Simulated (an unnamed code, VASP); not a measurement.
## NbC2: VASP beside the unnamed code

```xyz
6
Lattice="2.9741 0.0000 0.0000 0.0000 2.9741 0.0000 0.0000 0.0000 6.5655" Properties=species:S:1:pos:R:3 pbc="T T T"
Nb    0.0000    1.4871    4.7912
Nb    1.4871    0.0000    1.7743
C     0.0000    0.0000    0.0000
C     1.4871    1.4871    0.0000
C     0.0000    1.4871    2.4366
C     1.4871    0.0000    4.1289
```

Alike in both runs: functional PBE; k mesh 12 × 12 × 6; occupations gaussian, width 0.1 eV; no spin polarisation.

The unnamed code relaxed the structure, and its values are those at the end. VASP's run is a single point on that final structure, the one shown.

```csv
,VASP,unnamed code
version,VASP 6.6.1,unnamed code
potentials or method,"VASP PAW PBE potentials, release 64 (Nb_sv, C)","scalar-relativistic, plane waves, PAW"
plane-wave cutoff (eV),520,420
valence electrons in the cell,42,42
```

```csv
,VASP,unnamed code,unnamed code less VASP
gap on the k mesh at the Fermi level (eV),none,none,-
pressure (GPa),-0.4,0.0,+0.38
```

A gap of «none» marks a metal or a gap that the smearing closes. With one functional, cell and mesh, what is left measures potentials, basis and numerics.

Time and hardware:

|  | VASP | unnamed code |
| --- | --- | --- |
| wall time | not given | 54 s |
| run on | 1 core | 1 thread |
| processor | Intel Xeon 6975P-C (Granite Rapids) | Arm Neoverse V1 |
| launch command | `mpirun -np 1 vasp_std > vasp.out` | `dft run input.yaml --threads 1 --pin off --max-ram 2560MiB --backend cpu --events-out ev --progress --plain --runs-dir out` |

Each time is that of a single run on a shared host, so it is rough. The unnamed code's time covers its whole relaxation, of 6 steps. The unnamed code was a development build. These times show the scale of the cost.
